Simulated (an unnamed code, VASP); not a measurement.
**One calculation of HgTe, two programs**

```
Hg Te
1.0
     4.53042    0.00000    0.00000
    -2.26521    3.92346    0.00000
     0.00000    0.00000   10.26705
Hg Te
3 3
Direct
  0.64460 0.64460 0.00000
  0.35540 0.00000 0.66667
  0.00000 0.35540 0.33333
  0.54279 0.54279 0.50000
  0.45721 0.00000 0.16667
  0.00000 0.45721 0.83333
```

Alike in both runs: task relaxation of cell and atoms; functional PBE; dispersion D3(BJ); k mesh 12 × 12 × 4; occupations gaussian, width 0.02 eV; no spin polarisation.

|  | VASP | unnamed code |
| --- | --- | --- |
| version | VASP 6.6.1 | unnamed code |
| potentials or method | VASP PAW PBE potentials, release 64 (Hg, Te) | scalar-relativistic, plane waves, PAW |
| plane-wave cutoff (eV) | 600 | 420 |
| valence electrons in the cell | 54 | 108 |

```csv
,VASP,unnamed code,unnamed code less VASP
"gap on the k mesh at the Fermi level, each at its own relaxed structure (eV)",0.37,0.41,+0.038
relaxed volume (Å³/atom),30.33,30.22,-0.108
relaxed length of the cell vector where the two differ most in proportion (Å),4.531,4.521,-0.0092
```

VASP's potentials hold 54 valence electrons a cell and the unnamed code's 108, so a difference there can come from the potentials and not from the codes.

Neither program's run includes spin-orbit coupling.

Cost of the runs:

|  | VASP | unnamed code |
| --- | --- | --- |
| wall time | not given | 5.0 min |
| run on | 1 core | 1 thread |
| processor | Intel Xeon 6975P-C (Granite Rapids) | Arm Neoverse V1 |
| launch command | `mpirun -np 1 vasp_std > vasp.out` | `dft run input.yaml --threads 1 --pin off --max-ram 2560MiB --backend cpu --events-out ev --progress --plain --runs-dir out` |

Each time is that of a single run on a shared host, so it is rough. The unnamed code's time covers its whole relaxation, of 4 steps. The unnamed code was a development build.
